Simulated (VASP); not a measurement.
# CoNiO2 in VASP: a series of runs

Runs on CoNiO2. Level: PBEsol. Tasks: single point.

Everything below comes from runs of VASP 6.6.1. Logs are shortened: lines on timing, memory, paths and dates and some standing lists are left out, and cuts for length are marked.

## (1) The cell of the first run

It takes space group P4/mmm (No. 123, tetragonal). Conventional cell: a = 3.014 Å, b = 3.014 Å, c = 4.222 Å, α = 90.00°, β = 90.00°, γ = 90.00°. Within 2.8 Å of Ni (site symmetry 4/mmm) lie 6 O at 2.11 to 2.13 Å. Within 2.8 Å of Co (site symmetry 4/mmm) lie 6 O at 2.11 to 2.13 Å. Within 2.8 Å of O (site symmetry 4/mmm) lie 2 Ni at 2.11 Å and 4 Co at 2.13 Å. O (site symmetry 4/mmm) has 2 Co at 2.11 Å and 4 Ni at 2.13 Å within 2.8 Å.

## (2) Single point, PBEsol, collinear spin, ferromagnetic start

Contents of INCAR:

```
SYSTEM = CoNiO2
PREC = Accurate ; ENCUT = 700
EDIFF = 1E-6 ; ISMEAR = -1
SIGMA = 0.05 ; LREAL = .False.
LASPH = .True. ; NELM = 200
ALGO = Normal ; ISIF = 2
LWAVE = .False. ; LCHARG = .True.
ISPIN = 2 ; MAGMOM = 0.266667 0.533333 0 0
LORBIT = 11 ; NUPDOWN = 0.8
LMAXMIX = 4 ; GGA = PS
LELF = .True. ; LVHAR = .True.
NBANDS = 36 ; GGA_COMPAT = .False.
```

Contents of KPOINTS:

```
regular mesh
0
Gamma
  7 7 5
  0 0 0
```

Contents of POSCAR:

```
CoNiO2
1.0
    3.0143330000      0.0000000000      0.0000000000
    0.0000000000      3.0143330000      0.0000000000
    0.0000000000      0.0000000000      4.2222850000
Ni Co O
1 1 2
Direct
    0.0000000000      0.0000000000      0.0000000000
    0.5000000000      0.5000000000      0.5000000000
    0.0000000000      0.0000000000      0.5000000000
    0.5000000000      0.5000000000      0.0000000000
```

Potentials or basis: VASP PAW PBE potentials, release 64 (Ni_sv_GW, Co_sv, O).

Run with:

```console
$ cat potpaw_PBE.64/Ni_sv_GW/POTCAR potpaw_PBE.64/Co_sv/POTCAR potpaw_PBE.64/O/POTCAR > POTCAR
$ mpirun -np 1 vasp_std > vasp.out
```

OUTCAR:

```text
SYSTEM = CoNiO2
   PREC = Accurate
   ENCUT = 700
   EDIFF = 1E-6
   ISMEAR = -1
   LREAL = .False.
   LASPH = .True.
   NELM = 200
   ISIF = 2
   ISPIN = 2
   LORBIT = 11
   NUPDOWN = 0.8
   GGA = PS

 ion  position               nearest neighbor table
   1  0.000  0.000  0.000-   3 2.11   3 2.11   4 2.13   4 2.13   4 2.13   4 2.13
   2  0.500  0.500  0.500-   4 2.11   4 2.11   3 2.13   3 2.13   3 2.13   3 2.13
   3  0.000  0.000  0.500-   1 2.11   1 2.11   2 2.13   2 2.13   2 2.13   2 2.13
   4  0.500  0.500  0.000-   2 2.11   2 2.11   1 2.13   1 2.13   1 2.13   1 2.13

  LATTYP: Found a simple tetragonal cell.
 ALAT       =     3.0143330000
 C/A-ratio  =     1.4007360832

  Lattice vectors:

 A1 = (   3.0143330000,   0.0000000000,   0.0000000000)
 A2 = (   0.0000000000,   3.0143330000,   0.0000000000)
 A3 = (   0.0000000000,   0.0000000000,   4.2222850000)

Analysis of symmetry for initial positions (statically):
=====================================================================
 Subroutine PRICEL returns:
 Original cell was already a primitive cell.

 Routine SETGRP: Setting up the symmetry group for a
 simple tetragonal supercell.

 Subroutine GETGRP returns: Found 16 space group operations
 (whereof 16 operations were pure point group operations)
 out of a pool of 16 trial point group operations.

The static configuration has the point symmetry D_4h.

Analysis of symmetry for dynamics (positions and initial velocities):
=====================================================================
 Subroutine PRICEL returns:
 Original cell was already a primitive cell.

 Routine SETGRP: Setting up the symmetry group for a
 simple tetragonal supercell.

 Subroutine GETGRP returns: Found 16 space group operations
 (whereof 16 operations were pure point group operations)
 out of a pool of 16 trial point group operations.

The dynamic configuration has the point symmetry D_4h.

Analysis of structural, dynamic, and magnetic symmetry:
=====================================================================
 Subroutine PRICEL returns:
 Original cell was already a primitive cell.

 Routine SETGRP: Setting up the symmetry group for a
 simple tetragonal supercell.

 Subroutine GETGRP returns: Found 16 space group operations
 (whereof 16 operations were pure point group operations)
 out of a pool of 16 trial point group operations.

The overall configuration has the point symmetry D_4h.

 Subroutine INISYM returns: Found 16 space group operations
 (whereof 16 operations are pure point group operations),
 and found     1 'primitive' translations

----------------------------------------------------------------------------------------

                                     Primitive cell

  volume of cell :      38.3645

  direct lattice vectors                    reciprocal lattice vectors
     3.014333000  0.000000000  0.000000000     0.331748350  0.000000000  0.000000000
     0.000000000  3.014333000  0.000000000     0.000000000  0.331748350  0.000000000
     0.000000000  0.000000000  4.222285000     0.000000000  0.000000000  0.236838584

  length of vectors
     3.014333000  3.014333000  4.222285000     0.331748350  0.331748350  0.236838584

  position of ions in fractional coordinates (direct lattice)
     0.000000000  0.000000000  0.000000000
     0.500000000  0.500000000  0.500000000
     0.000000000  0.000000000  0.500000000
     0.500000000  0.500000000  0.000000000

  ion indices of the primitive-cell ions
   primitive index   ion index
                 1           1
                 2           2
                 3           3
                 4           4

----------------------------------------------------------------------------------------

 KPOINTS: regular mesh

Automatic generation of k-mesh.
 Grid dimensions read from file:
 generate k-points for:    7    7    5

 Generating k-lattice:

  Cartesian coordinates                     Fractional coordinates (reciprocal lattice)
     0.047392621  0.000000000  0.000000000     0.142857143  0.000000000  0.000000000
     0.000000000  0.047392621  0.000000000     0.000000000  0.142857143  0.000000000
     0.000000000  0.000000000  0.047367717     0.000000000  0.000000000  0.200000000

  Length of vectors
     0.047392621  0.047392621  0.047367717

  Shift w.r.t. Gamma in fractional coordinates (k-lattice)
     0.000000000  0.000000000  0.000000000

 Subroutine IBZKPT returns following result:
 ===========================================

 Found     30 irreducible k-points:

 Following reciprocal coordinates:
            Coordinates               Weight
  0.000000  0.000000  0.000000      1.000000
  0.142857  0.000000  0.000000      4.000000
  0.285714  0.000000  0.000000      4.000000
  0.428571  0.000000  0.000000      4.000000
  0.142857  0.142857  0.000000      4.000000
  0.285714  0.142857  0.000000      8.000000
[... 16 lines left out ...]
  0.285714  0.000000  0.400000      8.000000
  0.428571  0.000000  0.400000      8.000000
 [... further k-points ...]
   k-points           NKPTS =     30   k-points in BZ     NKDIM =     30   number of bands    NBANDS=     36
   number of dos      NEDOS =    301   number of ions     NIONS =      4
   total plane-waves  NPLWV =  28224
   dimension x,y,z NGX =    28 NGY =   28 NGZ =   36
   dimension x,y,z NGXF=    56 NGYF=   56 NGZF=   72
   ions per type =               1   1   2
   NGX,Y,Z   is equivalent  to a cutoff of  15.44, 15.44, 14.17 a.u.
   NGXF,Y,Z  is equivalent  to a cutoff of  30.89, 30.89, 28.35 a.u.
 SYSTEM =  CoNiO2
   PREC   = accura    normal or accurate (medium, high low for compatibility)
   ISTART =      0    job   : 0-new  1-cont  2-samecut
   ICHARG =      2    charge: 1-file 2-atom 10-const
   ISPIN  =      2    spin polarized calculation?
   LNONCOLLINEAR =      F non collinear calculations
   LSORBIT =      F    spin-orbit coupling
   LASPH  =      T    aspherical Exc in radial PAW
   ENCUT  =  700.0 eV  51.45 Ry    7.17 a.u.   6.50  6.50  9.11*2*pi/ulx,y,z
   NELM   =    200;   NELMIN=  2; NELMDL= -5     # of ELM steps
   EDIFF  = 0.1E-05   stopping-criterion for ELM
   LREAL  =      F    real-space projection
   EDIFFG = 0.1E-04   stopping-criterion for IOM
   NSW    =      0    number of steps for IOM
   IBRION =     -1    ionic relax: 0-MD 1-quasi-New 2-CG
   NFREE  =      0    steps in history (QN), initial steepest desc. (CG)
   ISIF   =      2    stress and relaxation
   ISYM   =      2    0-nonsym 1-usesym 2-fastsym
   POTIM  = 0.5000    time-step for ionic-motion
   TEBEG  =    0.0;   TEEND  =   0.0 temperature during run
   PSTRESS=    0.0 pullay stress
   NELECT =      47.0000    total number of electrons
   NUPDOWN=       0.8000    fix difference up-down
   EMIN   =  10.00;   EMAX   =-10.00  energy-range for DOS
   EFERMI =   0.00;   METHOD = LEGACY
   ISMEAR =    -1;   SIGMA  =   0.05  broadening in eV -4-tet -1-fermi 0-gaus
   EFERMI_NEDOS =   21; number of points for ismear=-14 and -15
   IALGO  =     38    algorithm
   IMIX   =      4    mixing-type and parameters
     AMIX     =   0.40;   BMIX     =  1.00
     AMIX_MAG =   1.60;   BMIX_MAG =  1.00
  volume/ion in A,a.u.               =       9.59        64.72
  Fermi-wavevector in a.u.,A,eV,Ry     =   1.751718  3.310266 41.749680  3.068515
  Thomas-Fermi vector in A             =   2.822188
   LORBIT       =     11    0 simple, 1 ext, 2 COOP (PROOUT), +10 PAW based schemes
   GGA     = PS    functional components
   LHFCALC =     F    Hartree Fock is set to
   AEXX    =    0.0000 exact exchange contribution
   IVDW    =     0    specifies the selected vdW correction
   LEPSILON=     F    determine dielectric tensor
   LRPA    =     F    only Hartree local field effects (RPA)
 spin polarized calculation
  energy-cutoff  :      700.00
  volume of cell :       38.36
 maximum number of plane-waves:      1643
 NGX is ok and might be reduce to    28
   NGX = 13   NGY = 13   NGZ = 19

 number of electron      47.0000000 magnetization       0.7999997

 Free energy of the ion-electron system (eV)
  ---------------------------------------------------
  ext. energy  EPLUGINS =         0.00000000
  ---------------------------------------------------
  free energy    TOTEN  =       -26.77981471 eV

  energy without entropy =      -26.73447732  energy(sigma->0) =      -26.75714602

 E-fermi :   7.4131     XC(G=0): -13.0054

 val. band max:        7.3913133907   @ k =   0.1429   0.0000   0.0000
 cond. band min:       7.3377914951   @ k =   0.2857   0.1429   0.2000
 fundamental gap:     -0.0535218957
 Fermi energy:         7.3009674854

 spin component 1

 k-point     1 :       0.0000    0.0000    0.0000
  band No.  band energies     occupation
      1     -95.6314      1.00000
      2     -87.0205      1.00000
      3     -56.2405      1.00000
      4     -56.1547      1.00000
      5     -56.1547      1.00000
      6     -50.5244      1.00000
[... 901 lines left out ...]
     34      21.4535      0.00000
     35      27.9411      0.00000

 [... further k-points ...]

 spin component 2

 k-point     1 :       0.0000    0.0000    0.0000
  band No.  band energies     occupation
      1     -94.9757      1.00000
      2     -86.8039      1.00000
      3     -55.5461      1.00000
      4     -55.5461      1.00000
      5     -55.5373      1.00000
      6     -50.2645      1.00000
[... 901 lines left out ...]
     34      21.5356      0.00000
     35      28.0323      0.00000

 [... further k-points ...]

 [bands above 35 left out]

------------------------ aborting loop because EDIFF is reached ----------------------------------------

  FORCE on cell =-STRESS in cart. coord.  units (eV):
  Direction    XX          YY          ZZ          XY          YZ          ZX
  --------------------------------------------------------------------------------------
  -------------------------------------------------------------------------------------
  Total       -5.6520515     -5.6520515     -5.5140441      0.0000000      0.0000000     -0.0000000
  in kB     -236.0405920   -236.0405920   -230.2771328      0.0000000      0.0000000     -0.0000000
  external PRESSURE =    -234.1194389 kB  Pullay stress =       0.0000000 kB

 VOLUME and BASIS-vectors are now :
 -----------------------------------------------------------------------------
  energy-cutoff  :      700.00
  volume of cell :       38.36
      direct lattice vectors                 reciprocal lattice vectors
     3.014333000  0.000000000  0.000000000     0.331748350  0.000000000  0.000000000
     0.000000000  3.014333000  0.000000000     0.000000000  0.331748350  0.000000000
     0.000000000  0.000000000  4.222285000     0.000000000  0.000000000  0.236838584

 POSITION                                       TOTAL-FORCE (eV/Angst)
 -----------------------------------------------------------------------------------
      0.00000      0.00000      0.00000         0.000000      0.000000      0.000000
      1.50717      1.50717      2.11114         0.000000      0.000000      0.000000
      0.00000      0.00000      2.11114         0.000000      0.000000      0.000000
      1.50717      1.50717      0.00000         0.000000      0.000000      0.000000
 -----------------------------------------------------------------------------------
    total drift:                                0.000000      0.000000      0.000000

  FREE ENERGIE OF THE ION-ELECTRON SYSTEM (eV)
  ---------------------------------------------------
  free  energy   TOTEN  =       -26.7798147144 eV

  energy  without entropy=      -26.7344773242  energy(sigma->0) =      -26.75714602

 total charge

# of ion       s       p       d       f       tot
--------------------------------------------------
    1        2.141   6.183   7.852   0.008  16.184
    2        2.132   6.049   6.779   0.000  14.960
    3        1.555   3.332   0.000   0.000   4.887
    4        1.558   3.328   0.000   0.000   4.885
--------------------------------------------------
tot          7.386  18.891  14.630   0.008  40.915

 magnetization (x)

# of ion       s       p       d       f       tot
--------------------------------------------------
    1        0.004   0.006   0.530   0.000   0.541
    2        0.001   0.001   0.175   0.000   0.177
    3        0.007   0.019   0.000   0.000   0.026
    4        0.008   0.028   0.000   0.000   0.036
--------------------------------------------------
tot          0.021   0.053   0.705   0.000   0.779
```

Run time: 7.3 min. Hardware: 1 thread of AMD EPYC 7R13 (Zen 3), shared host; peak memory 0.25 GiB.

Results:

- Free energy: -26.7798 eV
- Pressure: -23.4 GPa
- Net moment: 0.80 μB per cell
- Site moments: Ni +0.54; Co +0.18; O +0.03, +0.04 μB
- Valence electrons inside the program's atomic spheres: Ni 16.18; Co 14.96; O 4.89, 4.88

Caveat: the cell stands under tension; the PAW data sets were made with another functional, which shifts forces and pressure a little; the total moment is fixed, so each spin has its own Fermi level and the state may be an excited one.

## (3) Single point, PBEsol, collinear spin, ferromagnetic start (atoms moved at random)

Contents of INCAR:

```
SYSTEM = CoNiO2
PREC = Accurate
ENCUT = 520
EDIFF = 1E-7
ISMEAR = -1
SIGMA = 0.05
LREAL = .False.
LASPH = .True.
NELM = 150
ALGO = Normal
ISIF = 2
LWAVE = .False.
LCHARG = .False.
ISPIN = 2
MAGMOM = 1 2 0 0
LORBIT = 11
LMAXMIX = 4
GGA = PS
NBANDS = 28
```

Contents of KPOINTS:

```
Automatic mesh
0
Gamma
  9 9 6
  0 0 0
```

Contents of POSCAR:

```
CoNiO2
1.0
    3.0143330000      0.0000000000      0.0000000000
    0.0000000000      3.0143330000      0.0000000000
    0.0000000000      0.0000000000      4.2222850000
Ni Co O
1 1 2
Direct
   -0.0010250000      0.0063720000     -0.0028910000
    0.4851660000      0.4992940000      0.5016360000
   -0.0044820000      0.0147710000      0.4853310000
    0.5109870000      0.4854140000     -0.0010790000
```

Potentials or basis: VASP PAW PBE potentials, release 64 (Ni, Co, O).

Run with:

```console
$ cat potpaw_PBE.64/Ni/POTCAR potpaw_PBE.64/Co/POTCAR potpaw_PBE.64/O/POTCAR > POTCAR
$ mpirun -np 1 vasp_std > vasp.out
```

It took 8.7 min on 1 thread of AMD EPYC 9R45 (Zen 5), shared host; peak memory 0.45 GiB.

The run converged. Its results:

```yaml
Free_energy: -26.2324 eV
Pressure: -12.1 GPa
Largest_force: 0.204 eV/Å
Net_moment: 4.46 μB per cell
Site_moments: Ni +1.31; Co +2.50; O +0.29, +0.27 μB
Valence_electrons_inside_the_program's_atomic_spheres: Ni 8.96; Co 7.80; O 4.94, 4.92
```

Forces in eV/Å, atoms in the order of the input:
```
Ni  -0.027 -0.068  0.046
Co   0.009  0.087  0.103
O    0.045 -0.148  0.007
O   -0.026  0.128 -0.156
```

Stress tensor (GPa, compression positive):
```
-12.48  -0.08   0.06
 -0.08 -12.62  -0.07
  0.06  -0.07 -11.10
```

Levels at points of the mesh, in eV from the Fermi level:
Spin up:
```csv
k point,band 14,band 15,band 16,band 17,band 18,band 19,band 20,band 21,band 22,band 23
"(0.00, 0.00, 0.00)",-2.47,-2.33,-2.03,-1.61,-1.61,1.05,5.80,10.00,11.62,15.58
"(0.00, 0.00, 0.50)",-1.71,-1.62,-1.39,-1.37,-1.37,4.75,5.06,12.44,12.82,12.92
```
Spin down:
| k point | band 9 | band 10 | band 11 | band 12 | band 13 | band 14 | band 15 | band 16 | band 17 | band 18 |
| --- | --- | --- | --- | --- | --- | --- | --- | --- | --- | --- |
| (0.00, 0.00, 0.00) | -2.10 | -1.35 | -1.34 | -1.18 | -0.49 | -0.43 | -0.06 | -0.05 | 0.19 | 0.70 |
| (0.00, 0.00, 0.50) | -1.94 | -1.58 | -0.53 | -0.51 | -0.46 | 0.09 | 0.11 | 0.15 | 0.36 | 0.99 |

Caveat: the cell differs from its parent crystal (atoms moved at random); the cell stands under tension; the PAW data sets were made with another functional, which shifts forces and pressure a little; semilocal functionals often make such compounds metallic where correlation or magnetic order opens a gap, which also shifts bond lengths.

(Continued in part 2 of 2.)
